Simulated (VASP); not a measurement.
Set up this calculation in VASP 6.6.1, as the native input.

- Task: single point
- Functional: PBEsol
- Potentials or basis: VASP PAW PBE potentials, release 64 (Ga_d, As)
- Cutoff: 500 eV
- k mesh: 6 × 6 × 6
- Occupations: gaussian, width 0.01 eV
- Spin: no spin polarisation
- Dipole correction: no
- Further INCAR settings: ALGO = Normal; EDIFF = 1e-06; NBANDS = 16

The structure of GaAs lies in POSCAR:

```
GaAs
1.0
   -0.0276843385      2.8301291542      2.8301291542
    2.8301291542     -0.0276843385      2.8301291542
    2.8301291542      2.8301291542     -0.0276843385
Ga As
1 1
Direct
   -0.0006773503     -0.0006773503     -0.0006773503
    0.2506773503      0.2506773503      0.2506773503
```

The input as run:

INCAR

```
PREC     = Accurate       # precision mode
ENCUT    = 500            # plane-wave cutoff, eV
EDIFF    = 1E-6           # SCF threshold, eV
ISMEAR   = 0              # smearing method
SIGMA    = 0.01           # smearing width, eV
LREAL    = F              # projectors in reciprocal space
LASPH    = T              # aspherical terms in the spheres
NELM     = 120            # most SCF steps
ALGO     = Normal         # electronic algorithm
ISIF     = 2              # what is computed and relaxed
LWAVE    = F              # write WAVECAR
LCHARG   = F              # write CHGCAR
GGA      = PS             # functional
NBANDS   = 16             # bands
GGA_COMPAT= F
```

KPOINTS

```
Automatic mesh
0
Gamma
  6 6 6
```

Potentials or basis: VASP PAW PBE potentials, release 64 (Ga_d, As).

Command:

```bash
$ cat potpaw_PBE.64/Ga_d/POTCAR potpaw_PBE.64/As/POTCAR > POTCAR
$ mpirun -np 1 vasp_std > vasp.out
```

Results of the run:

```
Pressure               : -0.9 GPa
Largest force          : 0.004 eV/Å
Band gap on the k mesh : 0.25 eV
```

Caveat: the PAW data sets were made with another functional, which shifts forces and pressure a little.

Run time: 17 s on 1 thread of Intel(R) Xeon(R) Platinum 8375C CPU @ 2.90GHz (Ice Lake), with other jobs on the host, peak memory 0.17 GiB.
